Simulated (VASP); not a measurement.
# CoSn3 (Cmce) in VASP: single point with PBEsol

Aim: the single point of CoSn3 with PBEsol.

All numbers are computed with VASP 6.6.1; they aren't measurements. Logs are shortened: lines on timing, memory, paths and dates and some standing lists are left out, and cuts for length are marked.

## (1) The cell of the first run

Symmetry: Cmce, No. 64, orthorhombic system. The conventional cell has a = 15.983 Å, b = 5.942 Å, c = 5.979 Å, α = 90.00°, β = 90.00°, γ = 90.00°. Within 3.4 Å of Co (site symmetry 2) lie 8 Sn at 2.57 to 2.61 Å and 1 Co at 2.61 Å. Sn (site symmetry m) has 4 Co at 2.58 Å and 11 Sn at 2.76 to 3.36 Å within 3.4 Å. Sn (site symmetry 1) has 2 Co at 2.57 to 2.61 Å and 10 Sn at 2.80 to 3.47 Å within 3.5 Å.

## (2) Single point, PBEsol (17.74 Å³/atom)

File INCAR:

```
  ALGO = Fast
  EDIFF = 1E-7
  ENCUT = 520
  GGA = PS
  ISIF = 2
  ISMEAR = 0
  KPAR = 4
  LASPH = T
  LCHARG = F
  LREAL = Auto
  LWAVE = F
  NBANDS = 116
  NELM = 80
  PREC = Accurate
  SIGMA = 0.1
```

File KPOINTS:

```
k-points
0
Gamma
  6 6 6
```

File POSCAR:

```
CoSn3
1.0
    7.9913728693     -2.9708990002      0.0000000000
    7.9913728693      2.9708990002      0.0000000000
    0.0000000000      0.0000000000      5.9786224214
Co Sn
4 12
Direct
    0.4184880623      0.4184880623      0.0000000000
    0.9184880623      0.9184880623      0.5000000000
    0.5815119377      0.5815119377      0.0000000000
    0.0815119377      0.0815119377      0.5000000000
    0.8361175072      0.1638824928      0.1641121621
    0.3361175072      0.6638824928      0.3358878379
    0.6638824928      0.3361175072      0.6641121621
    0.1638824928      0.8361175072      0.8358878379
    0.0112074943      0.6543777106      0.1737470729
    0.5112074943      0.1543777106      0.3262529271
    0.1543777106      0.5112074943      0.6737470729
    0.6543777106      0.0112074943      0.8262529271
    0.3456222894      0.9887925057      0.1737470729
    0.8456222894      0.4887925057      0.3262529271
    0.4887925057      0.8456222894      0.6737470729
    0.9887925057      0.3456222894      0.8262529271
```

Potentials or basis: VASP PAW PBE potentials, release 64 (Co, Sn_d).

Run with:

```
$ cat potpaw_PBE.64/Co/POTCAR potpaw_PBE.64/Sn_d/POTCAR > POTCAR
$ mpirun -np 4 vasp_std > vasp.out
```

OUTCAR:

```text
EDIFF = 1E-7
   ENCUT = 520
   GGA = PS
   ISIF = 2
   ISMEAR = 0
   LASPH = T
   LREAL = Auto
   NELM = 80
   PREC = Accurate

 ion  position               nearest neighbor table
   1  0.418  0.418  0.000-   9 2.57  12 2.57   5 2.58   8 2.58   7 2.58   6 2.58   3 2.61  11 2.61
                            10 2.61
   2  0.918  0.918  0.500-  10 2.57  11 2.57   6 2.58   7 2.58   5 2.58   8 2.58   4 2.61   9 2.61
                            12 2.61
   3  0.582  0.582  0.000-  13 2.57  16 2.57   5 2.58   8 2.58   7 2.58   6 2.58   1 2.61  15 2.61
                            14 2.61
   4  0.082  0.082  0.500-  14 2.57  15 2.57   6 2.58   7 2.58   5 2.58   8 2.58   2 2.61  13 2.61
                            16 2.61
   5  0.836  0.164  0.164-   1 2.58   3 2.58   2 2.58   4 2.58   8 2.76  10 2.99  14 2.99   6 3.14
                             6 3.14   7 3.16   7 3.16  16 3.35  12 3.35   9 3.36  13 3.36
   6  0.336  0.664  0.336-   2 2.58   4 2.58   3 2.58   1 2.58   7 2.76   9 2.99  13 2.99   5 3.14
                             5 3.14   8 3.16   8 3.16  15 3.35  11 3.35  10 3.36  14 3.36
   7  0.664  0.336  0.664-   2 2.58   4 2.58   3 2.58   1 2.58   6 2.76  12 2.99  16 2.99   8 3.14
                             8 3.14   5 3.16   5 3.16  10 3.35  14 3.35  15 3.36  11 3.36
   8  0.164  0.836  0.836-   1 2.58   3 2.58   2 2.58   4 2.58   5 2.76  11 2.99  15 2.99   7 3.14
                             7 3.14   6 3.16   6 3.16   9 3.35  13 3.35  16 3.36  12 3.36
   9  0.011  0.654  0.174-   1 2.57   2 2.61  14 2.80  12 2.97   6 2.99  10 3.11  10 3.11  11 3.11
                            11 3.11   8 3.35   5 3.36  16 3.47
  10  0.511  0.154  0.326-   2 2.57   1 2.61  13 2.80  11 2.97   5 2.99   9 3.11   9 3.11  12 3.11
                            12 3.11   7 3.35   6 3.36  15 3.47
  11  0.154  0.511  0.674-   2 2.57   1 2.61  16 2.80  10 2.97   8 2.99  12 3.11  12 3.11   9 3.11
                             9 3.11   6 3.35   7 3.36  14 3.47
  12  0.654  0.011  0.826-   1 2.57   2 2.61  15 2.80   9 2.97   7 2.99  11 3.11  11 3.11  10 3.11
                            10 3.11   5 3.35   8 3.36  13 3.47
  13  0.346  0.989  0.174-   3 2.57   4 2.61  10 2.80  16 2.97   6 2.99  14 3.11  14 3.11  15 3.11
                            15 3.11   8 3.35   5 3.36  12 3.47
  14  0.846  0.489  0.326-   4 2.57   3 2.61   9 2.80  15 2.97   5 2.99  13 3.11  13 3.11  16 3.11
                            16 3.11   7 3.35   6 3.36  11 3.47
  15  0.489  0.846  0.674-   4 2.57   3 2.61  12 2.80  14 2.97   8 2.99  16 3.11  16 3.11  13 3.11
                            13 3.11   6 3.35   7 3.36  10 3.47
  16  0.989  0.346  0.826-   3 2.57   4 2.61  11 2.80  13 2.97   7 2.99  15 3.11  15 3.11  14 3.11
                            14 3.11   5 3.35   8 3.36   9 3.47

  LATTYP: Found a base centered orthorhombic cell.
 ALAT       =     5.9417980004
 B/A-ratio  =     2.6898837250
 C/A-ratio  =     1.0061975215

  Lattice vectors:

 A1 = (  -7.9913728693,  -2.9708990002,   0.0000000000)
 A2 = (   7.9913728693,  -2.9708990002,   0.0000000000)
 A3 = (   0.0000000000,   0.0000000000,   5.9786224214)

Analysis of symmetry for initial positions (statically):
[... 174 lines left out ...]
     AMIX     =   0.40;   BMIX     =  1.00
     AMIX_MAG =   1.60;   BMIX_MAG =  1.00
  volume/ion in A,a.u.               =      17.74       119.73
  Fermi-wavevector in a.u.,A,eV,Ry     =   1.466351  2.771003 29.255066  2.150187
  Thomas-Fermi vector in A             =   2.582099
   LORBIT       =      0    0 simple, 1 ext, 2 COOP (PROOUT), +10 PAW based schemes
   GGA     = PS    functional components
   LHFCALC =     F    Hartree Fock is set to
   AEXX    =    0.0000 exact exchange contribution
   IVDW    =     0    specifies the selected vdW correction
   LEPSILON=     F    determine dielectric tensor
   LRPA    =     F    only Hartree local field effects (RPA)
 non-spin polarized calculation
 RMM-DIIS sequential band-by-band and
 Gauss-broadening in eV      SIGMA  =   0.10
  energy-cutoff  :      520.00
  volume of cell :      283.88
 maximum number of plane-waves:      7678
   NGX = 31   NGY = 31   NGZ = 23

 number of electron     203.9999986 magnetization

 Free energy of the ion-electron system (eV)
  ---------------------------------------------------
  ext. energy  EPLUGINS =         0.00000000
  ---------------------------------------------------
  free energy    TOTEN  =       -82.23532128 eV

  energy without entropy =      -82.21427532  energy(sigma->0) =      -82.22479830

 E-fermi :  11.5220     XC(G=0): -12.1998

 val. band max:       11.5149865762   @ k =  -0.3333   0.3333   0.3333
 cond. band min:      11.5232906899   @ k =   0.1667   0.0000   0.1667
 fundamental gap:      0.0083041137
 Fermi energy:        11.5219793055

 k-point     1 :       0.0000    0.0000    0.0000
  band No.  band energies     occupation
      1     -10.0798      2.00000
      2     -10.0665      2.00000
      3     -10.0487      2.00000
      4     -10.0240      2.00000
      5     -10.0127      2.00000
      6      -9.9938      2.00000
[... 2797 lines left out ...]
    113      14.8215      0.00000
    114      15.3711      0.00000

 [... further k-points ...]

 [bands above 114 left out]

------------------------ aborting loop because EDIFF is reached ----------------------------------------

  FORCE on cell =-STRESS in cart. coord.  units (eV):
  Direction    XX          YY          ZZ          XY          YZ          ZX
  --------------------------------------------------------------------------------------
  -------------------------------------------------------------------------------------
  Total       27.9237955     28.0775804     27.9624108      0.0000000     -0.0000000      0.0000000
  in kB      157.5957957    158.4637237    157.8137317      0.0000000     -0.0000000      0.0000000
  external PRESSURE =     157.9577503 kB  Pullay stress =       0.0000000 kB

 VOLUME and BASIS-vectors are now :
 -----------------------------------------------------------------------------
  energy-cutoff  :      520.00
  volume of cell :      283.88
      direct lattice vectors                 reciprocal lattice vectors
     7.991372869 -2.970899000  0.000000000     0.062567472 -0.168299225  0.000000000
     7.991372869  2.970899000  0.000000000     0.062567472  0.168299225  0.000000000
     0.000000000  0.000000000  5.978622421     0.000000000  0.000000000  0.167262612

 POSITION                                       TOTAL-FORCE (eV/Angst)
 -----------------------------------------------------------------------------------
      6.68859      0.00000      0.00000        -0.007400      0.000000      0.000000
     14.67996      0.00000      2.98931        -0.007400      0.000000     -0.000000
      9.29416      0.00000      0.00000         0.007400      0.000000      0.000000
      1.30278      0.00000      2.98931         0.007400      0.000000      0.000000
      7.99137     -1.99714      0.98116        -0.000000      0.002699     -0.001385
      7.99137      0.97376      2.00815        -0.000000      0.002699      0.001385
[... 8 lines left out ...]
     10.66381      1.06011      4.02808         0.002813     -0.001159     -0.001285
     10.66381     -1.91079      4.93985         0.002813     -0.001159      0.001285
 -----------------------------------------------------------------------------------
    total drift:                               -0.000000      0.000000     -0.000000

  FREE ENERGIE OF THE ION-ELECTRON SYSTEM (eV)
  ---------------------------------------------------
  free  energy   TOTEN  =       -82.2353212796 eV

  energy  without entropy=      -82.2142753178  energy(sigma->0) =      -82.22479830
```

OSZICAR:

```text
N       E                     dE             d eps       ncg     rms          rms(c)
DAV:   1     0.288542374460E+04    0.28854E+04   -0.88904E+04 12268   0.305E+03
DAV:   2     0.559170472851E+03   -0.23263E+04   -0.22903E+04 12064   0.897E+02
DAV:   3    -0.170154753013E+02   -0.57619E+03   -0.55832E+03 12084   0.322E+02
DAV:   4    -0.834614670154E+02   -0.66446E+02   -0.63361E+02 13768   0.111E+02
[... 11 lines left out ...]
RMM:  16    -0.822353212214E+02    0.27342E-06   -0.35796E-05 20858   0.160E-02    0.398E-03
RMM:  17    -0.822353210764E+02    0.14497E-06   -0.84622E-06 17360   0.755E-03    0.282E-03
RMM:  18    -0.822353207154E+02    0.36098E-06   -0.33885E-06 12086   0.475E-03    0.136E-03
RMM:  19    -0.822353212429E+02   -0.52748E-06   -0.12276E-06 10129   0.298E-03    0.105E-03
RMM:  20    -0.822353212796E+02   -0.36693E-07   -0.59323E-07  8787   0.229E-03
   1 F= -.82235321E+02 E0= -.82224798E+02  d E =-.210460E-01
```

Wall time 41 min (4 MPI ranks of Intel Xeon Platinum 8259CL at 2.50GHz (Skylake/Cascade Lake), shared host); peak memory 1.2 GiB.

What came out:

```
Free energy            : -82.2353 eV
Pressure               : 15.8 GPa
Largest force          : 0.007 eV/Å
Band gap on the k mesh : zero (bands 102 and 103 overlap by 0.64 eV)
```

Forces on the atoms (eV/Å):
```
Co  -0.007  0.000  0.000
Co  -0.007  0.000  0.000
Co   0.007  0.000  0.000
Co   0.007  0.000  0.000
Sn   0.000  0.003 -0.001
Sn   0.000  0.003  0.001
Sn   0.000 -0.003 -0.001
Sn   0.000 -0.003  0.001
Sn  -0.003  0.001 -0.001
Sn  -0.003  0.001  0.001
Sn  -0.003 -0.001 -0.001
Sn  -0.003 -0.001  0.001
Sn   0.003  0.001 -0.001
Sn   0.003  0.001  0.001
Sn   0.003 -0.001 -0.001
Sn   0.003 -0.001  0.001
```

Stress tensor (GPa, compression positive):
```
15.76  0.00  0.00
 0.00 15.85  0.00
 0.00  0.00 15.78
```

Levels at points of the mesh, in eV from the Fermi level:
| k point | band 98 | band 99 | band 100 | band 101 | band 102 | band 103 | band 104 | band 105 | band 106 | band 107 |
| --- | --- | --- | --- | --- | --- | --- | --- | --- | --- | --- |
| (0.00, 0.00, 0.00) | -1.01 | -0.90 | -0.57 | -0.46 | -0.42 | -0.29 | 0.41 | 0.81 | 0.84 | 0.91 |
| (0.50, 0.00, 0.00) | -0.65 | -0.51 | -0.51 | -0.46 | -0.46 | 0.30 | 0.30 | 1.39 | 1.39 | 1.98 |
| (0.50, 0.50, 0.00) | -1.00 | -0.89 | -0.43 | 0.14 | 0.15 | 0.37 | 0.81 | 0.87 | 0.89 | 0.99 |
| (0.00, 0.00, 0.50) | -0.74 | -0.64 | -0.64 | -0.33 | -0.33 | 0.10 | 0.10 | 0.54 | 0.54 | 1.40 |
| (0.50, 0.00, 0.50) | -1.08 | -0.33 | -0.33 | -0.25 | -0.25 | 0.83 | 0.83 | 1.45 | 1.45 | 1.74 |
| (0.50, 0.50, 0.50) | -0.60 | -0.58 | -0.58 | -0.37 | -0.37 | -0.07 | -0.07 | 2.56 | 2.56 | 3.02 |

Caveat: the cell stands under pressure; the PAW data sets were made with another functional, which shifts forces and pressure a little; spin-orbit coupling is left out, which moves the levels of the heavy elements; the run has no spin polarisation.
